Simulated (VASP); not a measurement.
# TbC4 (P6/mmm) in VASP: notebook, part 3 of 3

VASP 6.6.1. Earlier steps stand in the parts before.

## Step 6: Single point, PBE

This run uses another cell than the first one.

File INCAR:

```
PREC     = Accurate       # precision mode
ENCUT    = 600            # plane-wave cutoff, eV
EDIFF    = 1E-6           # SCF threshold, eV
ISMEAR   = 0              # smearing method
SIGMA    = 0.1            # smearing width, eV
LREAL    = F              # projectors in reciprocal space
LASPH    = T              # aspherical terms in the spheres
NELM     = 200            # most SCF steps
ALGO     = Normal         # electronic algorithm
ISIF     = 2              # what is computed and relaxed
LWAVE    = F              # write WAVECAR
LCHARG   = F              # write CHGCAR
GGA      = PE             # functional
NBANDS   = 20             # bands
GGA_COMPAT= F            
LMAXMIX  = 6              # l up to which the mixer works
```

File KPOINTS:

```
regular mesh
0
Gamma
  12 12 6
```

File POSCAR:

```
TbC4
1.0
    4.6545495084      0.0000000000      0.0000000000
   -2.3272747542      4.0309581174      0.0000000000
    0.0000000000      0.0000000000      7.3879041035
Tb C
1 4
Direct
    0.0000000000      0.0000000000      0.5000000000
    0.3333333333      0.6666666667      0.5854036670
    0.3333333333      0.6666666667      0.4145963330
    0.6666666667      0.3333333333      0.4145963330
    0.6666666667      0.3333333333      0.5854036670
```

Potentials or basis: VASP PAW PBE potentials, release 64 (Tb_3, C), 4f in core.

The run is started by

```console
$ cat potpaw_PBE.64/Tb_3/POTCAR potpaw_PBE.64/C/POTCAR > POTCAR
$ mpirun -np 1 vasp_std > vasp.out
```

Wall time 2.3 min (1 thread of Intel Xeon 6975P-C (Granite Rapids), shared host); peak memory 0.45 GiB.

The run converged. Its results:

- Free energy: -33.3480 eV
- Pressure: 0.0 GPa
- Largest force: 0.108 eV/Å
- Band gap on the k mesh: zero (an odd number of electrons rules out a gap without spin polarisation)

Forces on the atoms (eV/Å):
```
Tb   0.000  0.000  0.000
C    0.000  0.000  0.108
C    0.000  0.000 -0.108
C    0.000  0.000 -0.108
C    0.000  0.000  0.108
```

Stress tensor (GPa, compression positive):
```
-0.13  0.00  0.00
 0.00 -0.13  0.00
 0.00  0.00  0.26
```

Levels at points of the mesh, in eV from the Fermi level:
```csv
k point,band 10,band 11,band 12,band 13,band 14,band 15
"(0.00, 0.00, 0.00)",-2.19,-0.69,-0.69,0.30,2.11,2.11
"(0.50, 0.00, 0.00)",-2.05,-1.21,-0.50,-0.30,0.92,2.51
"(0.00, 0.00, 0.50)",-2.20,-0.69,-0.69,0.30,2.10,2.10
"(0.50, 0.00, 0.50)",-2.03,-1.21,-0.48,-0.28,0.91,2.63
```

Caveat: spin-orbit coupling is left out, which moves the levels of the heavy elements; the 4f electrons are frozen in the core, so they carry no moment and show no levels; an odd number of electrons without spin polarisation forces a metal; a magnetic or distorted state may lie lower.

## Step 7: Relaxation of cell and atoms, PBE

This run uses another cell than the first one, of 23.41 Å³/atom.

File INCAR:

```
PREC = Accurate
ENCUT = 600
EDIFF = 1E-7
ISMEAR = 0
SIGMA = 0.1
LREAL = F
LASPH = T
NELM = 200
ALGO = Normal
ISIF = 3
LWAVE = F
LCHARG = F
GGA = PE
IBRION = 2
NSW = 100
EDIFFG = -0.01
GGA_COMPAT = F
NELMIN = 4
LMAXMIX = 6
```

KPOINTS is that of step 6.

File POSCAR:

```
TbC4
1.0
    4.6531703911      0.0000000000      0.0000000000
   -2.3265851955      4.0297637668      0.0000000000
    0.0000000000      0.0000000000      6.2433962356
Tb C
1 4
Direct
    0.0000000000      0.0000000000      0.5000000000
    0.3333333333      0.6666666667      0.6010222664
    0.3333333333      0.6666666667      0.3989777336
    0.6666666667      0.3333333333      0.3989777336
    0.6666666667      0.3333333333      0.6010222664
```

The run is started by

```console
$ cat potpaw_PBE.64/Tb_3/POTCAR potpaw_PBE.64/C/POTCAR > POTCAR
$ mpirun -np 1 vasp_std > vasp.out
```

Wall time 5 min (1 thread of Intel Xeon 6975P-C (Granite Rapids), shared host); peak memory 0.4 GiB.

Results (log left out):

```yaml
Free_energy: -33.3364 eV
Relaxed_volume: 23.39 Å³/atom
Relaxed_cell: a = 4.648 Å, b = 4.648 Å, c = 6.249 Å, α = 90.00°, β = 90.00°, γ = 120.00°
Space_group_after_relaxing_to_0.1_Å: P6/mmm (No. 191)
Energy_gained_by_relaxing: 0.1 meV/atom
Ionic_steps: 5
Pressure_after_relaxing: 0.0 GPa
Largest_force_after_relaxing: 0.008 eV/Å
Band_gap_on_the_k_mesh: zero (an odd number of electrons rules out a gap without spin polarisation)
```

Forces on the atoms (eV/Å):
```
Tb   0.000  0.000  0.000
C    0.000  0.000 -0.008
C    0.000  0.000  0.008
C    0.000  0.000  0.008
C    0.000  0.000 -0.008
```

Stress tensor (GPa, compression positive):
```
-0.01  0.00  0.00
 0.00 -0.01  0.00
 0.00  0.00  0.06
```

Step by step:
```csv
step,energy change (eV),largest force (eV/Å),pressure (GPa),volume (Å³)
1,0.0000,0.1424,0.08,117.07
2,0.0188,1.1207,-1.21,117.26
3,-0.0004,0.0182,-0.09,117.09
4,-0.0004,0.0149,-0.08,117.09
5,-0.0005,0.0083,0.01,116.93
```

Final structure:
```yaml
crystal:
  lattice:
    - [4.64819, 0.00000, 0.00000]
    - [-2.32409, 4.02545, 0.00000]
    - [0.00000, 0.00000, 6.24908]
  atoms:
    - { symbol: Tb, position: [0.00000, 0.00000, 0.50000] }
    - { symbol: C, position: [0.33333, 0.66667, 0.60110] }
    - { symbol: C, position: [0.33333, 0.66667, 0.39890] }
    - { symbol: C, position: [0.66667, 0.33333, 0.39890] }
    - { symbol: C, position: [0.66667, 0.33333, 0.60110] }
```

Levels at points of the mesh, in eV from the Fermi level:
```csv
k point,band 10,band 11,band 12,band 13,band 14,band 15
"(0.00, 0.00, 0.00)",-2.19,-0.69,-0.69,0.27,2.11,2.11
"(0.50, 0.00, 0.00)",-2.09,-1.21,-0.55,-0.33,0.92,2.37
"(0.00, 0.00, 0.50)",-2.21,-0.68,-0.68,0.32,2.08,2.08
"(0.50, 0.00, 0.50)",-2.01,-1.21,-0.45,-0.26,0.87,2.76
```

Caveat: spin-orbit coupling is left out, which moves the levels of the heavy elements; the 4f electrons are frozen in the core, so they carry no moment and show no levels; an odd number of electrons without spin polarisation forces a metal; a magnetic or distorted state may lie lower. Spin polarisation is off, so any magnetic state and its effect on volume and gap are missing.

## Step 8: Summary

| task | cell | k mesh | gap on the mesh (eV) | pressure (GPa) | relaxed volume (Å³/atom) | largest force (eV/Å) |
| --- | --- | --- | --- | --- | --- | --- |
| single point | a = 4.942, b = 4.942, c = 4.418 Å, angles 90.0, 90.0, 120.0°, 5 atoms, atomic positions A | 6 × 6 × 4 | none | -13.8 | - | 5.68 |
| single point | a = 4.653, b = 4.653, c = 6.243 Å, angles 90.0, 90.0, 120.0°, 5 atoms, atomic positions B | 6 × 6 × 4 | none | 0.1 | - | 0.10 |
| relaxation of cell and atoms | relaxed from a = 4.942, b = 4.942, c = 4.418 Å, angles 90.0, 90.0, 120.0°, 5 atoms, atomic positions A | 6 × 6 × 4 | none | 0.2 | 21.33 | 0.01 |
| single point | a = 4.655, b = 4.655, c = 7.388 Å, angles 90.0, 90.0, 120.0°, 5 atoms, atomic positions C | 12 × 12 × 6 | none | 0.0 | - | 0.11 |
| relaxation of cell and atoms | relaxed from a = 4.653, b = 4.653, c = 6.243 Å, angles 90.0, 90.0, 120.0°, 5 atoms, atomic positions B | 12 × 12 × 6 | none | 0.0 | 23.39 | 0.01 |

Alike in all rows: level PBE; potentials or basis VASP PAW PBE potentials, release 64 (Tb_3, C), 4f in core; no spin polarisation; cutoff (eV) 600; smearing gaussian 0.1 eV.

Caveats: spin-orbit coupling is left out, which moves the levels of the heavy elements; the 4f electrons are frozen in the core, so they carry no moment and show no levels; an odd number of electrons without spin polarisation forces a metal; a magnetic or distorted state may lie lower; the stress differs along the axes, from -22 to -10 GPa (at least some runs); a cell axis changed by over 15 % at a fixed basis, so the end point is rough (at least some runs).

Absolute energies hang on the potentials; compare differences alone.
